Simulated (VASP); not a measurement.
# Ba2AsP3 (Immm) in VASP: single point with PBEsol

Aim: the single point of Ba2AsP3 with PBEsol.

All numbers are computed with VASP 6.6.1; they aren't measurements. Logs are shortened: lines on timing, memory, paths and dates and some standing lists are left out, and cuts for length are marked.

### Step 1. The cell of the first run

The structure is orthorhombic, space group Immm (No. 71). Conventional cell: a = 4.504 Å, b = 4.853 Å, c = 15.396 Å, α = 90.00°, β = 90.00°, γ = 90.00°. Within 4.1 Å of Ba (site symmetry mm2) lie 7 P at 3.15 to 3.31 Å and 4 As at 3.98 Å. Within 3.1 Å of As (site symmetry mmm) lie 4 P at 2.34 to 2.43 Å. Within 3.2 Å of P (site symmetry mmm) lie 2 As at 2.43 Å and 4 Ba at 3.15 Å. Within 3.4 Å of P (site symmetry mm2) lie 1 As at 2.34 Å and 5 Ba at 3.15 to 3.31 Å and 2 P at 3.37 Å.

### Step 2. Single point, PBEsol

INCAR reads:

```
  PREC = Accurate
  ENCUT = 500
  EDIFF = 1E-6
  ISMEAR = -1
  SIGMA = 0.03
  LREAL = F
  LASPH = T
  NELM = 120
  ALGO = Normal
  ISIF = 2
  LWAVE = F
  LCHARG = F
  GGA = PS
  NBANDS = 29
  GGA_COMPAT = F
```

KPOINTS reads:

```
Automatic mesh
0
Gamma
  6 6 6
```

POSCAR reads:

```
Ba2AsP3
1.0
   -2.2519678124      2.4265046089      7.6978207940
    2.2519678124     -2.4265046089      7.6978207940
    2.2519678124      2.4265046089     -7.6978207940
Ba As P
2 1 3
Direct
    0.8565567494      0.3565567494      0.5000000000
    0.1434432506      0.6434432506      0.5000000000
    0.5000000000      0.0000000000      0.5000000000
    0.0000000000      0.0000000000      0.0000000000
    0.3477878043      0.8477878043      0.5000000000
    0.6522121957      0.1522121957      0.5000000000
```

Potentials or basis: VASP PAW PBE potentials, release 64 (Ba_sv, As, P).

Run with:

```
$ cat potpaw_PBE.64/Ba_sv/POTCAR potpaw_PBE.64/As/POTCAR potpaw_PBE.64/P/POTCAR > POTCAR
$ mpirun -np 1 vasp_std > vasp.out
```

OUTCAR:

```text
PREC = Accurate
   ENCUT = 500
   EDIFF = 1E-6
   ISMEAR = -1
   LREAL = F
   LASPH = T
   NELM = 120
   ISIF = 2
   GGA = PS

 ion  position               nearest neighbor table
   1  0.857  0.357  0.500-   6 3.15   4 3.15   4 3.15   5 3.31   5 3.31   5 3.31   5 3.31   2 4.42
                             2 4.66   2 4.66   2 4.66   2 4.66
   2  0.143  0.643  0.500-   5 3.15   4 3.15   4 3.15   6 3.31   6 3.31   6 3.31   6 3.31   1 4.42
                             1 4.66   1 4.66   1 4.66   1 4.66
   3  0.500  0.000  0.500-   5 2.34   6 2.34   4 2.43   4 2.43
   4  0.000  0.000  0.000-   3 2.43   3 2.43   2 3.15   2 3.15   1 3.15   1 3.15
   5  0.348  0.848  0.500-   3 2.34   2 3.15   1 3.31   1 3.31   1 3.31   1 3.31
   6  0.652  0.152  0.500-   3 2.34   1 3.15   2 3.31   2 3.31   2 3.31   2 3.31

  LATTYP: Found a body centered orthorhombic cell.
 ALAT       =     4.5039356248
 B/A-ratio  =     1.0775041257
 C/A-ratio  =     3.4182641295

  Lattice vectors:

 A1 = (  -2.2519678124,   2.4265046089,   7.6978207940)
 A2 = (   2.2519678124,  -2.4265046089,   7.6978207940)
 A3 = (   2.2519678124,   2.4265046089,  -7.6978207940)

Analysis of symmetry for initial positions (statically):
=====================================================================
 Subroutine PRICEL returns:
 Original cell was already a primitive cell.

 Routine SETGRP: Setting up the symmetry group for a
 body centered orthorhombic supercell.

 Subroutine GETGRP returns: Found  8 space group operations
 (whereof  8 operations were pure point group operations)
 out of a pool of  8 trial point group operations.

The static configuration has the point symmetry D_2h.

Analysis of symmetry for dynamics (positions and initial velocities):
=====================================================================
 Subroutine PRICEL returns:
 Original cell was already a primitive cell.

 Routine SETGRP: Setting up the symmetry group for a
 body centered orthorhombic supercell.

 Subroutine GETGRP returns: Found  8 space group operations
 (whereof  8 operations were pure point group operations)
 out of a pool of  8 trial point group operations.

The dynamic configuration has the point symmetry D_2h.

 Subroutine INISYM returns: Found  8 space group operations
 (whereof  8 operations are pure point group operations),
 and found     1 'primitive' translations

----------------------------------------------------------------------------------------

                                     Primitive cell

  volume of cell :     168.2562

  direct lattice vectors                    reciprocal lattice vectors
    -2.251967812  2.426504609  7.697820794     0.000000000  0.206057717  0.064953448
     2.251967812 -2.426504609  7.697820794     0.222028040  0.000000000  0.064953448
     2.251967812  2.426504609 -7.697820794     0.222028040  0.206057717  0.000000000

  length of vectors
     8.379482599  8.379482599  8.379482599     0.216052617  0.231333960  0.302912914

  position of ions in fractional coordinates (direct lattice)
     0.856556749  0.356556749  0.500000000
     0.143443251  0.643443251  0.500000000
     0.500000000  0.000000000  0.500000000
     0.000000000  0.000000000  0.000000000
     0.347787804  0.847787804  0.500000000
     0.652212196  0.152212196  0.500000000

  ion indices of the primitive-cell ions
   primitive index   ion index
                 1           1
                 2           2
                 3           3
                 4           4
                 5           5
                 6           6

----------------------------------------------------------------------------------------

 KPOINTS: Automatic mesh

Automatic generation of k-mesh.
 Grid dimensions read from file:
 generate k-points for:    6    6    6

 Generating k-lattice:

  Cartesian coordinates                     Fractional coordinates (reciprocal lattice)
     0.000000000  0.034342953  0.010825575     0.166666667  0.000000000  0.000000000
     0.037004673  0.000000000  0.010825575     0.000000000  0.166666667  0.000000000
     0.037004673  0.034342953  0.000000000     0.000000000  0.000000000  0.166666667

  Length of vectors
     0.036008769  0.038555660  0.050485486

  Shift w.r.t. Gamma in fractional coordinates (k-lattice)
     0.000000000  0.000000000  0.000000000

 Subroutine IBZKPT returns following result:
 ===========================================

 Found     46 irreducible k-points:

 Following reciprocal coordinates:
            Coordinates               Weight
  0.000000  0.000000  0.000000      1.000000
  0.166667 -0.000000  0.000000      4.000000
  0.333333  0.000000  0.000000      4.000000
  0.500000  0.000000  0.000000      2.000000
  0.000000  0.166667  0.000000      4.000000
  0.166667  0.166667  0.000000      8.000000
[... 16 lines left out ...]
 -0.166667  0.166667  0.166667      2.000000
  0.166667  0.333333  0.166667      4.000000
 [... further k-points ...]
   k-points           NKPTS =     46   k-points in BZ     NKDIM =     46   number of bands    NBANDS=     29
   number of dos      NEDOS =    301   number of ions     NIONS =      6
   total plane-waves  NPLWV = 262144
   dimension x,y,z NGX =    64 NGY =   64 NGZ =   64
   dimension x,y,z NGXF=   128 NGYF=  128 NGZF=  128
   ions per type =               2   1   3
   NGX,Y,Z   is equivalent  to a cutoff of  12.70, 12.70, 12.70 a.u.
   NGXF,Y,Z  is equivalent  to a cutoff of  25.39, 25.39, 25.39 a.u.
 SYSTEM =  unknown system
   PREC   = accura    normal or accurate (medium, high low for compatibility)
   ISTART =      0    job   : 0-new  1-cont  2-samecut
   ICHARG =      2    charge: 1-file 2-atom 10-const
   ISPIN  =      1    spin polarized calculation?
   LNONCOLLINEAR =      F non collinear calculations
   LSORBIT =      F    spin-orbit coupling
   LASPH  =      T    aspherical Exc in radial PAW
   ENCUT  =  500.0 eV  36.75 Ry    6.06 a.u.  15.28 15.28 15.28*2*pi/ulx,y,z
   NELM   =    120;   NELMIN=  2; NELMDL= -5     # of ELM steps
   EDIFF  = 0.1E-05   stopping-criterion for ELM
   LREAL  =      F    real-space projection
   EDIFFG = 0.1E-04   stopping-criterion for IOM
   NSW    =      0    number of steps for IOM
   IBRION =     -1    ionic relax: 0-MD 1-quasi-New 2-CG
   NFREE  =      0    steps in history (QN), initial steepest desc. (CG)
   ISIF   =      2    stress and relaxation
   ISYM   =      2    0-nonsym 1-usesym 2-fastsym
   POTIM  = 0.5000    time-step for ionic-motion
   TEBEG  =    0.0;   TEEND  =   0.0 temperature during run
   PSTRESS=    0.0 pullay stress
   NELECT =      40.0000    total number of electrons
   NUPDOWN=      -1.0000    fix difference up-down
   EMIN   =  10.00;   EMAX   =-10.00  energy-range for DOS
   EFERMI =   0.00;   METHOD = LEGACY
   ISMEAR =    -1;   SIGMA  =   0.03  broadening in eV -4-tet -1-fermi 0-gaus
   EFERMI_NEDOS =   21; number of points for ismear=-14 and -15
   IALGO  =     38    algorithm
   IMIX   =      4    mixing-type and parameters
     AMIX     =   0.40;   BMIX     =  1.00
     AMIX_MAG =   1.60;   BMIX_MAG =  1.00
  volume/ion in A,a.u.               =      28.04       189.24
  Fermi-wavevector in a.u.,A,eV,Ry     =   1.014155  1.916476 13.993741  1.028511
  Thomas-Fermi vector in A             =   2.147366
   LORBIT       =      0    0 simple, 1 ext, 2 COOP (PROOUT), +10 PAW based schemes
   GGA     = PS    functional components
   LHFCALC =     F    Hartree Fock is set to
   AEXX    =    0.0000 exact exchange contribution
   IVDW    =     0    specifies the selected vdW correction
   LEPSILON=     F    determine dielectric tensor
   LRPA    =     F    only Hartree local field effects (RPA)
 non-spin polarized calculation
  energy-cutoff  :      500.00
  volume of cell :      168.26
 maximum number of plane-waves:      4298
 NGX is ok and might be reduce to    64

 number of electron      40.0000000 magnetization

 Free energy of the ion-electron system (eV)
  ---------------------------------------------------
  ext. energy  EPLUGINS =         0.00000000
  ---------------------------------------------------
  free energy    TOTEN  =       -29.14291855 eV

  energy without entropy =      -29.12853015  energy(sigma->0) =      -29.13572435

 E-fermi :   3.3590     XC(G=0):  -9.2435

 val. band max:        3.3582729305   @ k =   0.1667   0.5000   0.0000
 cond. band min:       3.3673151714   @ k =   0.3333   0.0000   0.0000
 fundamental gap:      0.0090422409
 Fermi energy:         3.3590419384

 k-point     1 :       0.0000    0.0000    0.0000
  band No.  band energies     occupation
      1     -23.6383      2.00000
      2     -23.6059      2.00000
      3     -10.2093      2.00000
      4      -9.1269      2.00000
      5      -8.9425      2.00000
      6      -8.9066      2.00000
[... 21 lines left out ...]
     28       6.5642      0.00000
     29       7.2894      0.00000

 k-point     2 :       0.1667   -0.0000    0.0000
  band No.  band energies     occupation
      1     -23.6347      2.00000
      2     -23.6061      2.00000
      3     -10.1236      2.00000
      4      -9.2990      2.00000
      5      -9.0778      2.00000
      6      -8.8652      2.00000
[... 21 lines left out ...]
     28       7.3278      0.00000
     29       7.3588      0.00000

 k-point     3 :       0.3333    0.0000    0.0000
  band No.  band energies     occupation
      1     -23.6264      2.00000
      2     -23.6076      2.00000
      3      -9.9610      2.00000
      4      -9.4694      2.00000
      5      -9.1959      2.00000
      6      -8.8971      2.00000
[... 638 lines left out ...]
      5      -9.3019      2.00000
      6      -8.8438      2.00000
[... 21 lines left out ...]
     28       8.2833      0.00000
     29       8.6131      0.00000

 k-point    24 :       0.1667    0.3333    0.1667
  band No.  band energies     occupation
      1     -23.6056      2.00000
      2     -23.5957      2.00000
      3      -9.9043      2.00000
      4      -9.2570      2.00000
      5      -9.0849      2.00000
      6      -8.9649      2.00000
[... 21 lines left out ...]
     28       8.4977      0.00000
     29       8.6575      0.00000

 [... further k-points ...]

------------------------ aborting loop because EDIFF is reached ----------------------------------------

  FORCE on cell =-STRESS in cart. coord.  units (eV):
  Direction    XX          YY          ZZ          XY          YZ          ZX
  --------------------------------------------------------------------------------------
  -------------------------------------------------------------------------------------
  Total        0.6098359      0.4882024      0.7196550      0.0000000      0.0000000      0.0000000
  in kB        5.8070089      4.6487845      6.8527334      0.0000000      0.0000000      0.0000000
  external PRESSURE =       5.7695089 kB  Pullay stress =       0.0000000 kB

 VOLUME and BASIS-vectors are now :
 -----------------------------------------------------------------------------
  energy-cutoff  :      500.00
  volume of cell :      168.26
      direct lattice vectors                 reciprocal lattice vectors
    -2.251967812  2.426504609  7.697820794     0.000000000  0.206057717  0.064953448
     2.251967812 -2.426504609  7.697820794     0.222028040  0.000000000  0.064953448
     2.251967812  2.426504609 -7.697820794     0.222028040  0.206057717  0.000000000

 POSITION                                       TOTAL-FORCE (eV/Angst)
 -----------------------------------------------------------------------------------
      0.00000      2.42650      5.48942         0.000000      0.000000     -0.020879
      2.25197      0.00000      2.20840        -0.000000     -0.000000      0.020879
      0.00000      2.42650      0.00000         0.000000     -0.000000      0.000000
      0.00000      0.00000      0.00000         0.000000     -0.000000      0.000000
      2.25197      0.00000      5.35442        -0.000000     -0.000000     -0.010261
      0.00000      2.42650      2.34340         0.000000      0.000000      0.010261
 -----------------------------------------------------------------------------------
    total drift:                                0.000000     -0.000000      0.000000

  FREE ENERGIE OF THE ION-ELECTRON SYSTEM (eV)
  ---------------------------------------------------
  free  energy   TOTEN  =       -29.1429185485 eV

  energy  without entropy=      -29.1285301461  energy(sigma->0) =      -29.13572435
```

Run time: 8.4 min. Hardware: 1 thread of Intel Xeon (Emerald Rapids), shared host; peak memory 0.66 GiB.

What came out:

- Free energy: -29.1429 eV
- Pressure: 0.6 GPa
- Largest force: 0.021 eV/Å
- Band gap on the k mesh: zero (bands 20 and 21 overlap by 0.71 eV)

Forces on the atoms (eV/Å):
```
Ba   0.000  0.000 -0.021
Ba   0.000  0.000  0.021
As   0.000  0.000  0.000
P    0.000  0.000  0.000
P    0.000  0.000 -0.010
P    0.000  0.000  0.010
```

Caveat: the PAW data sets were made with another functional, which shifts forces and pressure a little; spin-orbit coupling is left out, which moves the levels of the heavy elements.
